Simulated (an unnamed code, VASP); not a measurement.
# Lu: VASP beside the unnamed code

INCAR

```
SYSTEM = Lu
PREC = Accurate ; ENCUT = 520
EDIFF = 1E-6 ; ISMEAR = -1
SIGMA = 0.1 ; LREAL = .False.
LASPH = .True. ; NELM = 60
ALGO = Normal ; ISIF = 2
LWAVE = .False. ; LCHARG = .True.
GGA = CA ; LELF = .True.
LVHAR = .True. ; NBANDS = 18
```

The input KPOINTS:

```
Automatic mesh
0
Gamma
  12 12 12
  0 0 0
```

The input POSCAR:

```
Lu
1.0
    2.9673882547      0.0000000000      0.0000000000
    0.0000000000      2.9673882547      0.0000000000
    0.0000000000      0.0000000000      2.9673882547
Lu
1
Direct
    0.0000000000      0.0000000000      0.0000000000
```

Input for the unnamed code:

```yaml
crystal:
  lattice:
    - [2.9673882547, 0.0, 0.0]
    - [0.0, 2.9673882547, 0.0]
    - [0.0, 0.0, 2.9673882547]
  atoms:
    - { symbol: Lu, position: [0.0, 0.0, 0.0] }
hamiltonian:
  xc: lda
  pseudopotentials:
    kind: paw
    paw:
      Lu: "pseudopotentials/Lu.paw"
basis:
  ecutwfc: 420
  fft_grid_basis: typed
kpoints:
  mp_grid: { grid: [12, 12, 12], shift: [0, 0, 0] }
magnetization:
  spin_polarized: false
scf:
  occupations: { method: fermi_dirac, width: 0.1 }
  lower_state_search: "off"
output:
  stress: true
```

Alike in both runs: task single point; functional LDA; k mesh 12 × 12 × 12; occupations fermi-dirac, width 0.1 eV; no spin polarisation.

|  | VASP | unnamed code |
| --- | --- | --- |
| version | VASP 6.6.1 | unnamed code |
| potentials or method | VASP PAW PBE potentials, release 64 (Lu) | plane waves (420 eV) with PAW, scalar-relativistic |
| plane-wave cutoff (eV) | 520 | 420 |
| valence electrons in the cell | 25 | 25 |

|  | VASP | unnamed code | unnamed code less VASP |
| --- | --- | --- | --- |
| pressure (GPa) | 3.3 | 3.3 | -0.02 |

VASP's potentials were made for PBE, not for LDA, and the unnamed code warns of the same on its side. LDA's correlation is that of Perdew and Zunger in VASP and of Perdew and Wang (1992) in the unnamed code.

Spin-orbit coupling is off throughout.
